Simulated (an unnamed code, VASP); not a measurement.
**Two plane-wave programs on TiC**

The input INCAR:

```
SYSTEM = TiC
PREC = Accurate
ENCUT = 520
EDIFF = 1E-7
ISMEAR = 0
SIGMA = 0.15
LREAL = .False.
LASPH = .True.
NELM = 100
ALGO = Normal
ISIF = 2
LWAVE = .False.
LCHARG = .False.
GGA = PE
NBANDS = 15
```

KPOINTS

```
Automatic mesh
0
Gamma
  24 24 24
  0 0 0
```

Contents of POSCAR:

```
TiC
1.0
    0.0000000000      2.0447063864      2.1664615241
    2.2882166618      0.0000000000      2.1664615241
    2.2882166618      2.0447063864      0.0000000000
Ti C
1 1
Direct
    0.0000000000      0.0000000000      0.0000000000
    0.5000000000      0.5000000000      0.5000000000
```

Input for the unnamed code:

```yaml
crystal:
  lattice:
    - [0.0, 2.0447063864, 2.1664615241]
    - [2.2882166618, 0.0, 2.1664615241]
    - [2.2882166618, 2.0447063864, 0.0]
  atoms:
    - { symbol: Ti, position: [0.0, 0.0, 0.0] }
    - { symbol: C, position: [0.5, 0.5, 0.5] }
basis:
  ecutwfc: 420
kpoints:
  mp_grid: { grid: [24, 24, 24] }
hamiltonian:
  xc: pbe
scf:
  occupations: { method: gaussian, width: 0.15 }
output:
  forces: true
  stress: true
  eigenvalues: true
```

Change from the starting cell: strain +0.0562 x Voigt [1, -1, 0, 0, 0, 0], atoms carried along.

Alike in both runs: task single point; functional PBE; k mesh 24 × 24 × 24; occupations gaussian, width 0.15 eV; no spin polarisation.

|  | VASP | unnamed code |
| --- | --- | --- |
| version | VASP 6.6.1 | unnamed code |
| potentials or method | VASP PAW PBE potentials, release 64 (Ti_sv, C) | scalar-relativistic, plane waves, PAW |
| plane-wave cutoff (eV) | 520 | 420 |
| valence electrons in the cell | 16 | 16 |

```tsv
	VASP	unnamed code	unnamed code less VASP
gap on the k mesh at the Fermi level (eV)	none	none	-
pressure (GPa)	5.5	5.4	-0.17
traceless stress, the component that is largest in VASP (GPa)	25.68	25.55	-0.127
```

A gap of «none» marks a metal or a gap that the smearing closes.

Run times:

- unnamed code: 14 s of wall time on 1 thread of an Intel Xeon 6975P-C (Granite Rapids), started by `dft run input.yaml --threads 1 --pin off --max-ram 2560MiB --backend cpu --events-out ev --progress --plain --runs-dir out`.

Each run was timed once on a shared host, so it is rough. A time includes anything else that the run computed. The unnamed code was a development build.
